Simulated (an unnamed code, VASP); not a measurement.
# Two plane-wave programs on AgCl

```
Ag Cl
1.0
     0.00000    2.80602    2.80602
     2.80602    0.00000    2.80602
     2.80602    2.80602    0.00000
Ag Cl
1 1
Direct
  0.49252 0.50748 0.53742
  0.02277 0.97723 0.88614
```

Change from the starting cell: mode 4 frozen in at -0.383 Å and mode 5 at -0.256 Å (largest displacements).

Alike in both runs: task single point; functional PBE; k mesh 8 × 8 × 8; occupations gaussian, width 0.05 eV; no spin polarisation.

```csv
,VASP,unnamed code
version,VASP 6.6.1,unnamed code
potentials or method,"VASP PAW PBE potentials, release 64 (Ag, Cl)","scalar-relativistic, plane waves, PAW"
plane-wave cutoff (eV),520,420
valence electrons in the cell,18,26
```

```tsv
	VASP	unnamed code	unnamed code less VASP
gap on the k mesh at the Fermi level (eV)	0.92	0.93	+0.004
least direct gap on the mesh (eV)	1.61	1.61	+0.003
pressure (GPa)	5.8	5.9	+0.15
traceless stress, the component that is largest in VASP (GPa)	6.73	6.76	+0.039
rms of the force components (eV/Å)	0.715	0.721	+0.0061
```

Atom by atom the forces differ by 0.006 eV/Å (rms over components). The functional is the same, so the differences come from potentials, cutoffs and numerics. VASP's potentials hold 18 valence electrons a cell and the unnamed code's 26, so a difference there can come from the potentials and not from the codes.

Cost of the runs:

- unnamed code: 9.1 s of wall time on 1 thread of an Arm Neoverse V1, started by `dft run input.yaml --threads 1 --pin off --max-ram 2048MiB --backend cpu --events-out ev --progress --plain --runs-dir out`.

Each time is that of a single run on a shared host, so it is rough. A time includes anything else that the run computed. The unnamed code was a development build. These times show the scale of the cost.
